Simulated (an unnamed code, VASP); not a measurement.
**One calculation of Pd, two programs**

```
CELL_PARAMETERS angstrom
0.00000 2.67843 2.67843
2.67843 0.00000 2.67843
2.67843 2.67843 0.00000
ATOMIC_POSITIONS crystal
Pd 0.74000 0.92000 0.92000
Pd 0.26000 0.08000 0.08000
```

Change from the starting cell: shortest bond scaled by 0.64, PAW files.

Alike in both runs: task electric field gradients; functional r2SCAN; k mesh 10 × 10 × 10; occupations fermi-dirac, width 0.05 eV; no spin polarisation.

|  | VASP | unnamed code |
| --- | --- | --- |
| version | VASP 6.6.1 | unnamed code |
| potentials or method | VASP PAW PBE potentials, release 64 (Pd_sv_GW) | PAW with the unnamed code's default frozen-core files, scalar-relativistic |
| plane-wave cutoff (eV) | 510 | 500 |
| valence electrons in the cell | 36 | 36 |

|  | VASP | unnamed code | unnamed code less VASP |
| --- | --- | --- | --- |
| rms of the force components (eV/Å) | 67.621 | 66.814 | -0.8075 |
| size of Vzz on the site where it differs most (V/Å²) | 527.9 | 519.1 | -8.87 |

VASP's potentials were made for PBE, not for r2SCAN. Atom by atom the forces differ by 0.807 eV/Å (rms over components).

Noted on VASP's run: the cell as given lies far from equilibrium.

Time and hardware:

|  | VASP | unnamed code |
| --- | --- | --- |
| wall time | not given | 13 s |
| run on | 1 core | 1 thread |
| processor | Intel Xeon Platinum 8488C (Sapphire Rapids) | Arm Neoverse V2 |
| launch command | `mpirun -np 1 vasp_std > vasp.out` | `dft run input.yaml --threads 1 --pin off --max-ram 2048MiB --backend cpu --events-out ev --progress --plain --runs-dir out` |

Each time is that of a single run on a shared host, so it is rough. A time includes anything else that the run computed. The unnamed code was a development build.
